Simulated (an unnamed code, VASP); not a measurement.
# HfN: VASP beside the unnamed code

File INCAR:

```
  PREC = Accurate
  ENCUT = 600
  EDIFF = 1E-6
  ISMEAR = 0
  SIGMA = 0.1
  LREAL = False
  LASPH = True
  NELM = 120
  ALGO = Normal
  ISIF = 2
  LWAVE = False
  LCHARG = False
  GGA = PE
  NBANDS = 14
  GGA_COMPAT = False
```

The input KPOINTS:

```
Automatic mesh
0
Gamma
  16 16 16
```

POSCAR

```
HfN
1.0
    0.0000000000      2.1558541861      2.1558541861
    2.1558541861      0.0000000000      2.1558541861
    2.1558541861      2.1558541861      0.0000000000
Hf N
1 1
Direct
    0.0000000000      0.0000000000      0.0000000000
    0.5000000000      0.5000000000      0.5000000000
```

Input for the unnamed code:

```yaml
crystal:
  lattice:
    - [0.0, 2.1558541861, 2.1558541861]
    - [2.1558541861, 0.0, 2.1558541861]
    - [2.1558541861, 2.1558541861, 0.0]
  atoms:
    - { symbol: Hf, position: [0.0, 0.0, 0.0] }
    - { symbol: "N", position: [0.5, 0.5, 0.5] }
basis:
  ecutwfc: 420
kpoints:
  mp_grid: { grid: [16, 16, 16] }
hamiltonian:
  xc: pbe
scf:
  occupations: { method: gaussian, width: 0.1 }
output:
  forces: true
  stress: true
  eigenvalues: true
```

Alike in both runs: task single point; functional PBE; k mesh 16 × 16 × 16; occupations gaussian, width 0.1 eV; no spin polarisation.

```csv
,VASP,unnamed code
version,VASP 6.6.1,unnamed code
potentials or method,"VASP PAW PBE potentials, release 64 (Hf_pv, N), cutoff 600 eV","scalar-relativistic, plane waves, PAW"
valence electrons in the cell,15,31
```

```csv
,VASP,unnamed code,unnamed code less VASP
gap on the k mesh at the Fermi level (eV),none,none,-
pressure (GPa),56.6,59.1,+2.60
```

A gap of «none» marks a metal or a gap that the smearing closes. Both programs put the cell under a high pressure, so it lies far from rest at this level. With one functional, cell and mesh, what is left measures potentials, basis and numerics. VASP's potentials hold 15 valence electrons a cell and the unnamed code's 31, so a difference there can come from the potentials and not from the codes.

Neither program's run includes spin-orbit coupling.

How long it took:

- unnamed code: 7 s of wall time on 1 thread (processor not recorded), started by `dft run input.yaml --threads 1 --pin off --max-ram 1331MiB --backend cpu --events-out ev --progress --plain --runs-dir out`.

Each run was timed once on a shared host, so it is rough. A time includes anything else that the run computed. The unnamed code was a development build.
